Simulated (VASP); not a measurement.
Crystal: LaAl2Cu3.

```
Al Cu La
1.0
     2.69209   -4.52112    0.00000
     2.69209    4.52112    0.00000
     0.00000    0.00000    4.17723
Al Cu La
2 3 1
Direct
  0.50000 0.00000 0.50000
  0.00000 0.50000 0.50000
  0.66109 0.33891 0.00000
  0.33891 0.66109 0.00000
  0.50000 0.50000 0.50000
  0.00000 0.00000 0.00000
```

```yaml
Program: VASP 6.6.1
Task: relaxation of cell and atoms
Functional: PBEsol
Potentials_or_basis: VASP PAW PBE potentials, release 64 (Al, Cu, La)
Cutoff: 600 eV
k_mesh: 8 × 8 × 8
Occupations: gaussian, width 0.05 eV
Spin: no spin polarisation
```

At the start: pressure -2.4 GPa; volume 16.95 Å³/atom.

Task: Where does the relaxation end?

Result: Over 14 steps the energy falls by 3.8 meV/atom and the volume is 16.52 Å³/atom (-2.5 %); space group Cmmm (No. 65, to 0.1 Å) before and after.

The path:
```csv
step,energy change (eV),largest force (eV/Å),pressure (GPa),volume (Å³)
1,0.0000,0.0050,-2.43,101.68
2,-0.0167,0.0065,1.29,97.95
3,-0.0210,0.0057,0.09,99.08
4,-0.0224,0.0037,0.06,99.09
5,-0.0228,0.0126,0.03,99.10
6,-0.0228,0.0130,0.04,99.10
7,-0.0228,0.0119,-0.05,99.16
8,-0.0228,0.0120,0.00,99.16
9,-0.0228,0.0118,-0.03,99.17
10,-0.0228,0.0114,-0.07,99.19
11,-0.0228,0.0115,-0.05,99.18
12,-0.0229,0.0084,-0.02,99.14
13,-0.0229,0.0071,0.00,99.13
14,-0.0229,0.0041,0.02,99.12
```

Final structure:
```
Al Cu La
1.0
     2.67357   -4.44598    0.00000
     2.67357    4.44598    0.00000
     0.00000    0.00000    4.16936
Al Cu La
2 3 1
Direct
  0.50000 0.00000 0.50000
  0.00000 0.50000 0.50000
  0.66084 0.33916 0.00000
  0.33916 0.66084 0.00000
  0.50000 0.50000 0.50000
  0.00000 0.00000 0.00000
```

Caveat: the PAW data sets were made with another functional, which shifts forces and pressure a little.

Cost: the PBEsol cell relaxation behind this (6 atoms in its input) took 56 min on one NVIDIA H100 GPU, with one MPI rank of AMD EPYC 7R13 (Zen 3). Command: `mpirun -np 1 vasp_std > vasp.out`. The host and GPU were shared with other jobs.
